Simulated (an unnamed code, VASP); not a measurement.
# TaHO2 in VASP and in the unnamed code

The input INCAR:

```
SYSTEM = TaHO2
ALGO = Normal
EDIFF = 1E-7
EDIFFG = -0.04
ENCUT = 700
GGA = PE
GGA_COMPAT = .FALSE.
IBRION = 2
ISIF = 3
ISMEAR = 0
LASPH = .TRUE.
LCHARG = .FALSE.
LREAL = .FALSE.
LWAVE = .FALSE.
NELM = 120
NELMIN = 4
NSW = 90
PREC = Accurate
SIGMA = 0.1
```

The input KPOINTS:

```
k-points
0
G
  6 6 2
  0 0 0
```

The input POSCAR:

```
TaHO2
1.0
    3.0042465600      0.0000000000      0.0000000000
   -1.5021232800      2.6017538400      0.0000000000
    0.0000000000      0.0000000000      9.5651676100
Ta H O
2 2 4
Direct
    0.6666666700      0.3333333300      0.7500000000
    0.3333333300      0.6666666700      0.2500000000
    0.0000000000      0.0000000000      0.0000000000
    0.0000000000      0.0000000000      0.5000000000
    0.3333333300      0.6666666700      0.8849994000
    0.3333333300      0.6666666700      0.6150006000
    0.6666666700      0.3333333300      0.3849994000
    0.6666666700      0.3333333300      0.1150006000
```

Input for the unnamed code:

```yaml
crystal:
  lattice:
    - [3.00424656, 0.0, 0.0]
    - [-1.50212328, 2.60175384, 0.0]
    - [0.0, 0.0, 9.56516761]
  atoms:
    - { symbol: Ta, position: [0.66666667, 0.33333333, 0.75] }
    - { symbol: Ta, position: [0.33333333, 0.66666667, 0.25] }
    - { symbol: H, position: [0.0, 0.0, 0.0] }
    - { symbol: H, position: [0.0, 0.0, 0.5] }
    - { symbol: O, position: [0.33333333, 0.66666667, 0.8849994] }
    - { symbol: O, position: [0.33333333, 0.66666667, 0.6150006] }
    - { symbol: O, position: [0.66666667, 0.33333333, 0.3849994] }
    - { symbol: O, position: [0.66666667, 0.33333333, 0.1150006] }
basis:
  ecutwfc: 420
kpoints:
  mp_grid: { grid: [6, 6, 2] }
hamiltonian:
  xc: pbe
scf:
  occupations: { method: gaussian, width: 0.1 }
  lower_state_search: "off"
output:
  forces: true
  stress: true
  eigenvalues: true
relax:
  adjacent_minimum: "off"
  f_tol: 0.04
  max_steps: 70
  cell: { stress_tol: 0.4 }
```

Alike in both runs: task relaxation of cell and atoms; functional PBE; k mesh 6 × 6 × 2; occupations gaussian, width 0.1 eV; no spin polarisation.

```csv
,VASP,unnamed code
version,VASP 6.6.1,unnamed code
potentials or method,"VASP PAW PBE potentials, release 64 (Ta_sv_GW, H, O)","scalar-relativistic, plane waves, PAW"
plane-wave cutoff (eV),700,420
valence electrons in the cell,52,52
```

```tsv
	VASP	unnamed code	unnamed code less VASP
gap on the k mesh at the Fermi level, each at its own relaxed structure (eV)	none	none	-
relaxed volume (Å³/atom)	9.33	9.65	+0.320
relaxed length of the cell vector where the two differ most in proportion (Å)	10.240	10.453	+0.2127
```

A gap of «none» marks a metal or a gap that the smearing closes.

The k mesh is coarse, so the values compare programs but aren't converged. Spin-orbit coupling is off throughout.

Cost of the runs:

- unnamed code: 44 s of wall time on 1 thread of an Arm Neoverse N1, started by `dft run input.yaml --threads 1 --pin off --max-ram 2560MiB --backend cpu --events-out ev --progress --plain --runs-dir out`.

Each time is that of a single run on a host shared with other jobs, which can slow it. The unnamed code's time covers its whole relaxation, of 11 steps. The unnamed code was a development build.
